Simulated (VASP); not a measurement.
Input of a VASP 6.6.1 run:

File INCAR:

```
  PREC = Accurate
  ENCUT = 600
  EDIFF = 1E-6
  ISMEAR = 0
  SIGMA = 0.1
  LREAL = F
  LASPH = T
  NELM = 100
  ALGO = Fast
  ISIF = 4
  LWAVE = F
  LCHARG = F
  GGA = PE
  IBRION = 2
  NSW = 50
  EDIFFG = -0.01
```

File KPOINTS:

```
Automatic mesh
0
Gamma
  12 12 12
```

File POSCAR:

```
VN2
1.0
   -2.1113414103      2.1113414103      2.4290334871
    2.1113414103     -2.1113414103      2.4290334871
    2.1113414103      2.1113414103     -2.4290334871
V N
2 4
Direct
    0.2500000000      0.2500000000      0.0000000000
    0.7500000000      0.7500000000      0.0000000000
    0.1143182244      0.6143182244      0.7286364487
    0.6143182244      0.8856817756      0.5000000000
    0.8856817756      0.3856817756      0.2713635513
    0.3856817756      0.1143182244      0.5000000000
```

Potentials or basis: VASP PAW PBE potentials, release 64 (V_sv, N).

The run is started by

```bash
$ cat potpaw_PBE.64/V_sv/POTCAR potpaw_PBE.64/N/POTCAR > POTCAR
$ mpirun -np 1 vasp_std > vasp.out
```

Predict the band gap on the k mesh.

zero (bands 23 and 24 overlap by 0.42 eV).

Final structure:
```xyz
6
Lattice="-2.1128 2.1128 2.4256 2.1128 -2.1128 2.4256 2.1128 2.1128 -2.4256" Properties=species:S:1:pos:R:3 pbc="T T T"
V     0.0000    0.0000    1.2128
V     0.0000    0.0000    3.6384
N     2.5993    0.4865    0.0000
N     1.6263    0.4865    2.4256
N    -0.4865    1.6263    2.4256
N     0.4865    1.6263    0.0000
```

Caveat: the run has no spin polarisation. With open d or f shells a metallic result of PBE can be an artefact of self-interaction; +U or a hybrid may open a gap.

The PBE cell relaxation behind this (6 atoms in its input) needed 5.8 min of wall time on one MPI rank of virtual AMD Turin. The host was shared with other jobs.
